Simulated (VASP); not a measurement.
# SnO2 (P4_2/mnm) in VASP: single point with r2SCAN

Aim: the single point of SnO2 with r2SCAN.

All numbers are computed with VASP 6.6.1; they aren't measurements. Logs are shortened: lines on timing, memory, paths and dates and some standing lists are left out, and cuts for length are marked.

## 1. The cell of the first run

The structure is tetragonal, space group P4_2/mnm (No. 136). The conventional cell has a = 4.570 Å, b = 4.570 Å, c = 3.304 Å, α = 90.00°, β = 90.00°, γ = 90.00°. Sn (site symmetry mmm) has 6 O at 1.99 to 2.07 Å within 2.6 Å. O (site symmetry m2m) has 3 Sn at 1.99 to 2.07 Å and 1 O at 2.49 Å within 2.6 Å.

## 2. Single point, r2SCAN, non-collinear spin, zero start, spin-orbit coupling (epitaxial xy strain -4.0%)

File POSCAR:

```
SnO2
1.0
    4.5701507755      0.0000000000      0.0000000000
    0.0000000000      4.5701507755      0.0000000000
    0.0000000000      0.0000000000      3.3039683021
Sn O
2 4
Direct
    0.0000000000      0.0000000000      0.0000000000
    0.5000000000      0.5000000000      0.5000000000
    0.3072751041      0.3072751041      0.0000000000
    0.1927248959      0.8072751041      0.5000000000
    0.8072751041      0.1927248959      0.5000000000
    0.6927248959      0.6927248959      0.0000000000
```

File INCAR.step1:

```
ALGO     = Normal         # electronic algorithm
EDIFF    = 1E-4           # SCF threshold, eV
ENCUT    = 520            # plane-wave cutoff, eV
GGA      = PE             # functional
GGA_COMPAT= F            
ISMEAR   = 0              # smearing method
KPAR     = 4            
LASPH    = T              # aspherical terms in the spheres
LCHARG   = F              # write CHGCAR
LNONCOLLINEAR= T              # non-collinear magnetism
LREAL    = F              # projectors in reciprocal space
LSORBIT  = T              # spin-orbit coupling
LWAVE    = T              # write WAVECAR
MAGMOM   = 0 0 0 0 0 0 0 0 0 0 0 0 0 0 0 0 0 0 # initial moments
NBANDS   = 68             # bands
NELM     = 150            # most SCF steps
PREC     = Accurate       # precision mode
SIGMA    = 0.01           # smearing width, eV
```

File INCAR.step2:

```
ALGO     = Normal         # electronic algorithm
EDIFF    = 1E-6           # SCF threshold, eV
ENCUT    = 520            # plane-wave cutoff, eV
GGA_COMPAT= F            
ISIF     = 2              # what is computed and relaxed
ISMEAR   = 0              # smearing method
ISTART   = 1            
KPAR     = 4            
LASPH    = T              # aspherical terms in the spheres
LCHARG   = F              # write CHGCAR
LMIXTAU  = T            
LNONCOLLINEAR= T              # non-collinear magnetism
LORBIT   = 11             # projections on sites
LORBMOM  = T            
LREAL    = F              # projectors in reciprocal space
LSORBIT  = T              # spin-orbit coupling
LWAVE    = F              # write WAVECAR
MAGMOM   = 0 0 0 0 0 0 0 0 0 0 0 0 0 0 0 0 0 0 # initial moments
METAGGA  = R2SCAN         # meta-GGA
NBANDS   = 68             # bands
NELM     = 150            # most SCF steps
PREC     = Accurate       # precision mode
SIGMA    = 0.01           # smearing width, eV
```

File KPOINTS:

```
k-points
0
Gamma
  6 6 8
```

Potentials or basis: VASP PAW PBE potentials, release 64 (Sn_d, O).

On the command line:

```sh
$ cat potpaw_PBE.64/Sn_d/POTCAR potpaw_PBE.64/O/POTCAR > POTCAR
$ cp INCAR.step1 INCAR
$ mpirun -np 4 vasp_ncl > vasp.out
$ cp INCAR.step2 INCAR
$ mpirun -np 4 vasp_ncl > vasp.out
```

OUTCAR:

```text
EDIFF = 1E-6
   ENCUT = 520
   ISIF = 2
   ISMEAR = 0
   ISTART = 1
   LASPH = T
   LNONCOLLINEAR = T
   LORBIT = 11
   LREAL = F
   LSORBIT = T
   METAGGA = R2SCAN
   NELM = 150
   PREC = Accurate

 ion  position               nearest neighbor table
   1  0.000  0.000  0.000-   3 1.99   6 1.99   5 2.07   4 2.07   4 2.07   5 2.07   2 3.63   2 3.63
                             2 3.63   2 3.63   2 3.63   2 3.63   2 3.63   2 3.63
   2  0.500  0.500  0.500-   4 1.99   5 1.99   3 2.07   6 2.07   3 2.07   6 2.07   1 3.63   1 3.63
                             1 3.63   1 3.63   1 3.63   1 3.63   1 3.63   1 3.63
   3  0.307  0.307  0.000-   1 1.99   2 2.07   2 2.07
   4  0.193  0.807  0.500-   2 1.99   1 2.07   1 2.07
   5  0.807  0.193  0.500-   2 1.99   1 2.07   1 2.07
   6  0.693  0.693  0.000-   1 1.99   2 2.07   2 2.07

  LATTYP: Found a simple tetragonal cell.
 ALAT       =     4.5701507755
 C/A-ratio  =     0.7229451422

  Lattice vectors:

 A1 = (   4.5701507755,   0.0000000000,   0.0000000000)
 A2 = (   0.0000000000,   4.5701507755,   0.0000000000)
 A3 = (   0.0000000000,   0.0000000000,   3.3039683021)

Analysis of symmetry for initial positions (statically):
=====================================================================
 Subroutine PRICEL returns:
 Original cell was already a primitive cell.

 Routine SETGRP: Setting up the symmetry group for a
 simple tetragonal supercell.

 Subroutine GETGRP returns: Found 16 space group operations
 (whereof  8 operations were pure point group operations)
 out of a pool of 16 trial point group operations.

The static configuration has the point symmetry D_2h.
 The point group associated with its full space group is D_4h.

Analysis of symmetry for dynamics (positions and initial velocities):
=====================================================================
 Subroutine PRICEL returns:
 Original cell was already a primitive cell.

 Routine SETGRP: Setting up the symmetry group for a
 simple tetragonal supercell.

 Subroutine GETGRP returns: Found 16 space group operations
 (whereof  8 operations were pure point group operations)
 out of a pool of 16 trial point group operations.

The dynamic configuration has the point symmetry D_2h.
 The point group associated with its full space group is D_4h.

Analysis of structural, dynamic, and magnetic symmetry:
=====================================================================
 Subroutine PRICEL returns:
 Original cell was already a primitive cell.

 Routine SETGRP: Setting up the symmetry group for a
 simple tetragonal supercell.

 Subroutine GETGRP returns: Found 16 space group operations
 (whereof  8 operations were pure point group operations)
 out of a pool of 16 trial point group operations.

The overall configuration has the point symmetry D_2h.
 The point group associated with its full space group is D_4h.

 Subroutine INISYM returns: Found 16 space group operations
 (whereof  8 operations are pure point group operations),
 and found     1 'primitive' translations

----------------------------------------------------------------------------------------

                                     Primitive cell

  volume of cell :      69.0076

  direct lattice vectors                    reciprocal lattice vectors
     4.570150776  0.000000000  0.000000000     0.218811162  0.000000000  0.000000000
     0.000000000  4.570150776  0.000000000     0.000000000  0.218811162  0.000000000
     0.000000000  0.000000000  3.303968302     0.000000000  0.000000000  0.302666342

  length of vectors
     4.570150776  4.570150776  3.303968302     0.218811162  0.218811162  0.302666342

  position of ions in fractional coordinates (direct lattice)
     0.000000000  0.000000000  0.000000000
     0.500000000  0.500000000  0.500000000
[... 143 lines left out ...]

 k-point     1 :       0.0000    0.0000    0.0000
  band No.  band energies     occupation
      1     -15.7454      1.00000
      2     -15.7454      1.00000
      3     -14.8940      1.00000
      4     -14.8940      1.00000
      5     -14.7720      1.00000
      6     -14.7720      1.00000
[... 1597 lines left out ...]
     63      17.4540      0.00000
     64      17.4540      0.00000

 [... further k-points ...]

 [bands above 64 left out]

------------------------ aborting loop because EDIFF is reached ----------------------------------------

  FORCE on cell =-STRESS in cart. coord.  units (eV):
  Direction    XX          YY          ZZ          XY          YZ          ZX
  --------------------------------------------------------------------------------------
  -------------------------------------------------------------------------------------
  Total        6.7529493      6.7529493      0.6107781      0.0000000      0.0000000      0.0000000
  in kB      156.7859494    156.7859494     14.1806806      0.0000000      0.0000000      0.0000000
  external PRESSURE =     109.2508598 kB  Pullay stress =       0.0000000 kB

 VOLUME and BASIS-vectors are now :
 -----------------------------------------------------------------------------
  energy-cutoff  :      520.00
  volume of cell :       69.01
      direct lattice vectors                 reciprocal lattice vectors
     4.570150776  0.000000000  0.000000000     0.218811162  0.000000000  0.000000000
     0.000000000  4.570150776  0.000000000     0.000000000  0.218811162  0.000000000
     0.000000000  0.000000000  3.303968302     0.000000000  0.000000000  0.302666342

 POSITION                                       TOTAL-FORCE (eV/Angst)
 -----------------------------------------------------------------------------------
      0.00000      0.00000      0.00000        -0.000000      0.000000     -0.000000
      2.28508      2.28508      1.65198        -0.000000      0.000000     -0.000000
      1.40429      1.40429      0.00000         0.009379      0.009379      0.000000
      0.88078      3.68937      1.65198        -0.009379      0.009379     -0.000000
      3.68937      0.88078      1.65198         0.009379     -0.009379      0.000000
      3.16586      3.16586      0.00000        -0.009379     -0.009379     -0.000000
 -----------------------------------------------------------------------------------
    total drift:                                0.000000      0.000000      0.000000

  FREE ENERGIE OF THE ION-ELECTRON SYSTEM (eV)
  ---------------------------------------------------
  free  energy   TOTEN  =       -84.4225144076 eV

  energy  without entropy=      -84.4225144076  energy(sigma->0) =      -84.42251441

 orbital moment (x)

 # of ion     p       d       tot
 ----------------------------------------
  1         0.000   0.000   0.000
  2         0.000   0.000   0.000
  3         0.000   0.000   0.000
  4         0.000   0.000   0.000
  5         0.000   0.000   0.000
  6        -0.000   0.000  -0.000
 ----------------------------------------
           -0.000   0.000  -0.000

 orbital moment (y)

 # of ion     p       d       tot
 ----------------------------------------
  1         0.000   0.000   0.000
  2         0.000   0.000   0.000
  3         0.000   0.000   0.000
  4         0.000   0.000   0.000
  5         0.000   0.000   0.000
  6         0.000   0.000   0.000
 ----------------------------------------
            0.000   0.000   0.000

 orbital moment (z)

 # of ion     p       d       tot
 ----------------------------------------
  1         0.000  -0.000   0.000
  2         0.000   0.000   0.000
  3        -0.000   0.000  -0.000
  4         0.000   0.000   0.000
  5         0.000   0.000   0.000
  6         0.000   0.000   0.000
 ----------------------------------------
            0.000  -0.000   0.000

 Spin-Orbit-Coupling matrix elements

 Ion:    1  E_soc:     -0.0685531
 l=   1
     0.0000000    -0.0058835    -0.0060000
    -0.0058835     0.0000000    -0.0058835
    -0.0060000    -0.0058835     0.0000000
 l=   2
     0.0000000    -0.0010832     0.0000000    -0.0010832    -0.0044427
    -0.0010832     0.0000000    -0.0032863    -0.0010924    -0.0011178
     0.0000000    -0.0032863     0.0000000    -0.0032863     0.0000000
    -0.0010832    -0.0010924    -0.0032863     0.0000000    -0.0011178
    -0.0044427    -0.0011178     0.0000000    -0.0011178     0.0000000
 l=   3
     0.0000000     0.0000000     0.0000000     0.0000000     0.0000000     0.0000000     0.0000000
     0.0000000     0.0000000     0.0000000     0.0000000     0.0000000     0.0000000     0.0000000
     0.0000000     0.0000000     0.0000000     0.0000000     0.0000000     0.0000000     0.0000000
     0.0000000     0.0000000     0.0000000     0.0000000     0.0000000     0.0000000     0.0000000
[... 89 lines left out ...]
 l=   2
     0.0000000     0.0000000     0.0000000     0.0000000     0.0000000
     0.0000000     0.0000000     0.0000000     0.0000000     0.0000000
     0.0000000     0.0000000     0.0000000     0.0000000     0.0000000
     0.0000000     0.0000000     0.0000000     0.0000000     0.0000000
     0.0000000     0.0000000     0.0000000     0.0000000     0.0000000
 l=   3
     0.0000000     0.0000000     0.0000000     0.0000000     0.0000000     0.0000000     0.0000000
     0.0000000     0.0000000     0.0000000     0.0000000     0.0000000     0.0000000     0.0000000
     0.0000000     0.0000000     0.0000000     0.0000000     0.0000000     0.0000000     0.0000000
     0.0000000     0.0000000     0.0000000     0.0000000     0.0000000     0.0000000     0.0000000
     0.0000000     0.0000000     0.0000000     0.0000000     0.0000000     0.0000000     0.0000000
     0.0000000     0.0000000     0.0000000     0.0000000     0.0000000     0.0000000     0.0000000
     0.0000000     0.0000000     0.0000000     0.0000000     0.0000000     0.0000000     0.0000000

 total charge

# of ion       s       p       d       tot
------------------------------------------
    1        0.839   1.157  10.420  12.415
    2        0.839   1.157  10.420  12.415
    3        1.565   3.567   0.000   5.132
    4        1.565   3.567   0.000   5.132
    5        1.565   3.567   0.000   5.132
    6        1.565   3.567   0.000   5.132
--------------------------------------------------
tot          7.938  16.580  20.840  45.357

 magnetization (x)

# of ion       s       p       d       tot
------------------------------------------
    1        0.000   0.000   0.000   0.000
    2        0.000   0.000   0.000   0.000
    3        0.000   0.000   0.000   0.000
    4        0.000   0.000   0.000   0.000
    5        0.000   0.000   0.000   0.000
    6        0.000   0.000   0.000   0.000
--------------------------------------------------
tot          0.000   0.000   0.000   0.000

 magnetization (y)

# of ion       s       p       d       tot
------------------------------------------
    1        0.000   0.000   0.000   0.000
    2        0.000   0.000   0.000   0.000
    3        0.000   0.000   0.000   0.000
    4        0.000   0.000   0.000   0.000
    5        0.000   0.000   0.000   0.000
    6        0.000   0.000   0.000   0.000
--------------------------------------------------
tot          0.000   0.000   0.000   0.000

 magnetization (z)

# of ion       s       p       d       tot
------------------------------------------
    1        0.000  -0.000  -0.000  -0.000
    2       -0.000  -0.000  -0.000  -0.000
    3        0.000   0.000   0.000   0.000
    4        0.000   0.000   0.000   0.000
    5        0.000   0.000   0.000   0.000
    6        0.000   0.000   0.000   0.000
--------------------------------------------------
tot         -0.000  -0.000  -0.000  -0.000
```

It took 21 min on 4 MPI ranks of Oxide Virtual Turin-like, shared host; peak memory 0.58 GiB.

Results:

- Free energy: -84.4225 eV
- Pressure: 10.9 GPa
- Largest force: 0.013 eV/Å
- Net moment: 0.00 μB per cell
- Valence electrons inside the program's atomic spheres: Sn 12.41; O 5.13

Forces in eV/Å, atoms in the order of the input:
```
Sn   0.000  0.000  0.000
Sn   0.000  0.000  0.000
O    0.009  0.009  0.000
O   -0.009  0.009  0.000
O    0.009 -0.009  0.000
O   -0.009 -0.009  0.000
```

Stress tensor (GPa, compression positive):
```
15.68  0.00  0.00
 0.00 15.68  0.00
 0.00  0.00  1.42
```

Moments on the atoms (μB; x, y, z):
```
Sn  0.00 0.00 0.00
Sn  0.00 0.00 0.00
O   0.00 0.00 0.00
O   0.00 0.00 0.00
O   0.00 0.00 0.00
O   0.00 0.00 0.00
```

Caveat: the cell differs from its parent crystal (epitaxial xy strain -4.0%); the stress differs along the axes, from 1 to 16 GPa; the structure was generated, so it needn't be the stable form of SnO2; the PAW data sets were made with another functional, which shifts forces and pressure a little.
